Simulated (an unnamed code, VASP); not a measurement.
# V: VASP beside the unnamed code

File INCAR:

```
SYSTEM = V
PREC = Accurate ; ENCUT = 520
EDIFF = 1E-6 ; ISMEAR = -1
SIGMA = 0.1 ; LREAL = .False.
LASPH = .True. ; NELM = 80
ALGO = Normal ; ISIF = 2
LWAVE = .False. ; LCHARG = .False.
GGA = RP ; NBANDS = 26
```

File KPOINTS:

```
Automatic mesh
0
Gamma
  9 9 15
  0 0 0
```

File POSCAR:

```
V
1.0
    4.3622376259      0.0000000000      0.0000000000
   -2.1811188130      3.7778086014      0.0000000000
    0.0000000000      0.0000000000      2.3477959708
V
3
Direct
    0.0000000000      1.0000000000      0.0000000000
    0.3333333333      0.6666666667      0.5000000000
    0.6666666667      0.3333333333      0.5000000000
```

Input for the unnamed code:

```yaml
crystal:
  lattice:
    - [4.3622376259, 0.0, 0.0]
    - [-2.181118813, 3.7778086014, 0.0]
    - [0.0, 0.0, 2.3477959708]
  atoms:
    - { symbol: V, position: [0.0, 1.0, 0.0] }
    - { symbol: V, position: [0.3333333333, 0.6666666667, 0.5] }
    - { symbol: V, position: [0.6666666667, 0.3333333333, 0.5] }
hamiltonian:
  xc: rpbe
  pseudopotentials:
    kind: paw
    paw:
      V: "pseudopotentials/V.paw"
basis:
  ecutwfc: 420
  fft_grid_basis: typed
kpoints:
  mp_grid: { grid: [9, 9, 15], shift: [0, 0, 0] }
magnetization:
  spin_polarized: false
scf:
  occupations: { method: fermi_dirac, width: 0.1 }
  lower_state_search: "off"
output:
  stress: true
```

Alike in both runs: task single point; functional RPBE; k mesh 9 × 9 × 15; occupations fermi-dirac, width 0.1 eV; no spin polarisation.

```csv
,VASP,unnamed code
version,VASP 6.6.1,unnamed code
potentials or method,"VASP PAW PBE potentials, release 64 (V_sv)","plane waves (420 eV) with PAW, scalar-relativistic"
plane-wave cutoff (eV),520,420
valence electrons in the cell,39,39
```

```tsv
	VASP	unnamed code	unnamed code less VASP
pressure (GPa)	16.4	15.9	-0.47
traceless stress, the component that is largest in VASP (GPa)	0.72	0.42	-0.294
```

VASP's potentials were made for PBE, not for RPBE. The functional is the same, so the differences come from potentials, cutoffs and numerics.
